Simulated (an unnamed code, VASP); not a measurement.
**Ta2Si3: VASP beside the unnamed code**

```xyz
5
Lattice="4.5492 -1.8097 0.0100 4.5492 1.8097 0.0100 -1.6504 0.0000 4.8989" Properties=species:S:1:pos:R:3 pbc="T T T"
Ta    3.0996    0.0000    1.0187
Ta    4.3484    0.0000    3.9002
Si    0.0000    0.0000    0.0000
Si    1.7361    0.0000    3.2584
Si    5.7119    0.0000    1.6605
```

Alike in both runs: task single point; functional PBE; k mesh 12 × 12 × 8; occupations gaussian, width 0.1 eV; no spin polarisation.

```csv
,VASP,unnamed code
version,VASP 6.6.1,unnamed code
potentials or method,"VASP PAW PBE potentials, release 64 (Ta_pv, Si)","scalar-relativistic, plane waves, PAW"
plane-wave cutoff (eV),500,420
valence electrons in the cell,34,38
```

```tsv
	VASP	unnamed code	unnamed code less VASP
gap on the k mesh at the Fermi level (eV)	none	none	-
pressure (GPa)	0.1	0.0	-0.07
rms of the force components (eV/Å)	0.004	0.001	-0.0034
```

Atom by atom the forces differ by 0.004 eV/Å (rms over components). A gap of «none» marks a metal or a gap that the smearing closes. With one functional, cell and mesh, what is left measures potentials, basis and numerics. VASP's potentials hold 34 valence electrons a cell and the unnamed code's 38, so a difference there can come from the potentials and not from the codes. The unnamed code's warnings: force scf threshold loose, stress scf threshold loose.

Spin-orbit coupling is off throughout.

Cost of the runs:

- unnamed code: 26 s of wall time on 1 thread of an Arm Neoverse V2, started by `dft run input.yaml --threads 1 --pin off --max-ram 2560MiB --backend cpu --events-out ev --progress --plain --runs-dir out`.

Each run was timed once on a host shared with other jobs, which can slow it. A run may also have computed things that aren't shown. The unnamed code was a development build. These times show the scale of the cost.
